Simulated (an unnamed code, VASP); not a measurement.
## One calculation of CuO, two programs

Contents of INCAR:

```
SYSTEM = CuO
PREC = Accurate
ENCUT = 1340
EDIFF = 1E-6
ISMEAR = -1
SIGMA = 0.05
LREAL = .FALSE.
LASPH = .TRUE.
NELM = 120
ALGO = Normal
ISIF = 2
LWAVE = .FALSE.
LCHARG = .TRUE.
GGA = RP
LELF = .TRUE.
LVHAR = .TRUE.
NBANDS = 33
GGA_COMPAT = .FALSE.
```

File KPOINTS:

```
Automatic mesh
0
G
  10 10 5
  0 0 0
```

Contents of POSCAR:

```
CuO
1.0
    2.2967865698     -1.6784228387      0.0000000000
    2.2967865698      1.6784228387      0.0000000000
   -0.8429870921      0.0000000000      4.9561536082
Cu O
2 2
Direct
    0.4968000000      0.0032000000      0.5000000000
    0.0032000000      0.4968000000      0.0000000000
    0.4056000000      0.5714000000      0.7537000000
    0.5714000000      0.4056000000      0.2537000000
```

Contents of input.yaml:

```yaml
crystal:
  lattice:
    - [2.2967865698, -1.6784228387, 0.0]
    - [2.2967865698, 1.6784228387, 0.0]
    - [-0.8429870921, 0.0, 4.9561536082]
  atoms:
    - { symbol: Cu, position: [0.4968, 0.0032, 0.5] }
    - { symbol: Cu, position: [0.0032, 0.4968, 0.0] }
    - { symbol: O, position: [0.4056, 0.5714, 0.7537] }
    - { symbol: O, position: [0.5714, 0.4056, 0.2537] }
hamiltonian:
  xc: rpbe
  pseudopotentials: { kind: paw }
kpoints:
  mp_grid: { grid: [10, 10, 5] }
scf:
  occupations: { method: fermi_dirac, width: 0.05 }
output:
  forces: true
  stress: true
  eigenvalues: true
  write_density: true
  write_potential: true
  elf: true
  volumetric_format: npy
```

Alike in both runs: task single point; functional RPBE; k mesh 10 × 10 × 5; occupations fermi-dirac, width 0.05 eV; no spin polarisation.

|  | VASP | unnamed code |
| --- | --- | --- |
| version | VASP 6.6.1 | unnamed code |
| potentials or method | VASP PAW PBE potentials, release 64 (Cu_sv_GW, O_h) | unnamed-code PAW |
| plane-wave cutoff (eV) | 1340 | 420 |
| valence electrons in the cell | 50 | 50 |

|  | VASP | unnamed code | unnamed code less VASP |
| --- | --- | --- | --- |
| gap on the k mesh at the Fermi level (eV) | none | none | - |
| pressure (GPa) | 24.7 | 25.0 | +0.35 |
| traceless stress, the component that is largest in VASP (GPa) | -4.18 | -4.16 | +0.016 |
| rms of the force components (eV/Å) | 0.535 | 0.537 | +0.0016 |

VASP's potentials were made for PBE, not for RPBE. Atom by atom the forces differ by 0.002 eV/Å (rms over components). A gap of «none» marks a metal or a gap that the smearing closes. With one functional, cell and mesh, what is left measures potentials, basis and numerics.

Cost of the runs:

|  | VASP | unnamed code |
| --- | --- | --- |
| wall time | not given | 13 s |
| run on | 1 core | 2 threads |
| processor | Intel Xeon Platinum 8488C (Sapphire Rapids) | Arm Neoverse V1 |
| launch command | `mpirun -np 1 vasp_std > vasp.out` | `dft run input.yaml --threads 2 --pin off --max-ram 5632MiB --backend cpu --events-out ev --progress --plain --runs-dir out` |

Each run was timed once on a shared host, so it is rough. A run may also have computed things that aren't shown. The unnamed code was a development build.
